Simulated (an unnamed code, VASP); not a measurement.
## Ca in VASP and in the unnamed code

INCAR

```
SYSTEM = Ca
PREC     = Accurate       ! precision mode
ENCUT    = 520            ! plane-wave cutoff, eV
EDIFF    = 1E-7           ! SCF threshold, eV
ISMEAR   = 0              ! smearing method
SIGMA    = 0.6            ! smearing width, eV
LREAL    = .False.        ! projectors in reciprocal space
LASPH    = .True.         ! aspherical terms in the spheres
NELM     = 100            ! most SCF steps
ALGO     = Normal         ! electronic algorithm
ISIF     = 2              ! what is computed and relaxed
LWAVE    = .False.        ! write WAVECAR
LCHARG   = .False.        ! write CHGCAR
NBANDS   = 11             ! bands
```

The input KPOINTS:

```
regular mesh
0
Gamma
  10 10 10
  0 0 0
```

The input POSCAR:

```
Ca
1.0
    0.0000000000      2.6714532750      2.6714532750
    2.6714532750      0.0000000000      2.6714532750
    2.6714532750      2.6714532750      0.0000000000
Ca
1
Direct
    0.0000000000      0.0000000000      0.0000000000
```

Input for the unnamed code:

```yaml
crystal:
  lattice:
    - [0.0, 2.671453275, 2.671453275]
    - [2.671453275, 0.0, 2.671453275]
    - [2.671453275, 2.671453275, 0.0]
  atoms:
    - { symbol: Ca, position: [0.0, 0.0, 0.0] }
hamiltonian:
  xc: lda
  pseudopotentials:
    kind: paw
    paw:
      Ca: "pseudopotentials/Ca.paw"
basis:
  ecutwfc: 420
  fft_grid_basis: typed
kpoints:
  mp_grid: { grid: [10, 10, 10], shift: [0, 0, 0] }
magnetization:
  spin_polarized: false
scf:
  occupations: { method: gaussian, width: 0.6 }
  lower_state_search: "off"
output:
  stress: true
```

Alike in both runs: task single point; functional LDA; k mesh 10 × 10 × 10; occupations gaussian, width 0.6 eV; no spin polarisation.

|  | VASP | unnamed code |
| --- | --- | --- |
| version | VASP 6.6.1 | unnamed code |
| potentials or method | VASP PAW LDA potentials, release 64 (Ca_sv), cutoff 520 eV | plane waves (420 eV) with PAW, scalar-relativistic |
| valence electrons in the cell | 10 | 10 |

```csv
,VASP,unnamed code,unnamed code less VASP
pressure (GPa),0.1,0.1,-0.01
```

LDA's correlation is that of Perdew and Zunger in VASP and of Perdew and Wang (1992) in the unnamed code.

Run times:

- unnamed code: 0.31 s of wall time on 2 threads of an Intel Xeon 6975P-C (Granite Rapids), started by `dft run input.yaml --threads 2 --pin off --max-ram 5120MiB --backend cpu --events-out ev --progress --plain --runs-dir out`.

Each run was timed once on a host shared with other jobs, which can slow it. A run may also have computed things that aren't shown. The unnamed code was a development build.
